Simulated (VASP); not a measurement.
**AlW14 (a cell with a defect): single point with PBE**

AlW14 (a cell with a defect):

```xyz
15
Lattice="6.3684 0.0000 0.0000 0.0000 6.3684 0.0000 0.0000 0.0000 6.3684" Properties=species:S:1:pos:R:3 pbc="T T T"
W    -0.0020   -0.0104   -0.0084
W     0.0127    0.0042    3.1833
W     1.5907    1.5823    4.7661
W     0.0127    3.1813    0.0063
W     1.5907    4.7641    1.5843
W    -0.0390    3.2046    3.2067
W     1.6049    4.7409    4.7429
W     3.1897    0.0043    0.0063
W     4.7725    1.5822    1.5843
W     3.2130   -0.0475    3.2067
W     4.7493    1.5964    4.7429
W     3.2131    3.2046   -0.0454
W     4.7493    4.7409    1.5984
W     4.7685    4.7600    4.7621
Al    1.6973    1.6889    1.6910
```

| Item | Value |
| --- | --- |
| Program | VASP 6.6.1 |
| Task | single point |
| Functional | PBE |
| Potentials or basis | VASP PAW PBE potentials, release 64 (W_sv, Al) |
| Cutoff | 400 eV |
| k mesh | 3 × 3 × 3 |
| Occupations | methfessel-paxton, width 0.1 eV |
| Spin | no spin polarisation |

- Pressure: -6.6 GPa
- Largest force: 0.018 eV/Å
- Band gap on the k mesh: zero (an odd number of electrons rules out a gap without spin polarisation)

Forces on the atoms (eV/Å):
```
W    0.009  0.008  0.008
W    0.006  0.007 -0.006
W    0.006  0.005 -0.003
W    0.006 -0.006  0.006
W    0.005 -0.003  0.006
W    0.011 -0.009 -0.010
W    0.007 -0.007 -0.007
W   -0.006  0.006  0.006
W   -0.003  0.006  0.006
W   -0.009  0.011 -0.010
W   -0.007  0.007 -0.007
W   -0.010 -0.010  0.011
W   -0.007 -0.007  0.008
W   -0.010 -0.009 -0.009
Al   0.000  0.000  0.000
```

Stress tensor (GPa, compression positive):
```
-6.60 -0.29 -0.29
-0.29 -6.60 -0.29
-0.29 -0.29 -6.60
```

Levels at points of the mesh, in eV from the Fermi level:
| k point | band 96 | band 97 | band 98 | band 99 | band 100 | band 101 | band 102 | band 103 |
| --- | --- | --- | --- | --- | --- | --- | --- | --- |
| (0.00, 0.00, 0.00) | -0.01 | -0.01 | 0.06 | 0.34 | 0.58 | 0.58 | 0.98 | 0.98 |

Wall time 9.6 min on 1 thread of Oxide Virtual Turin-like Processor, with other jobs on the host, peak memory 0.33 GiB.

Caveat: spin-orbit coupling is left out, which moves the levels of the heavy elements.
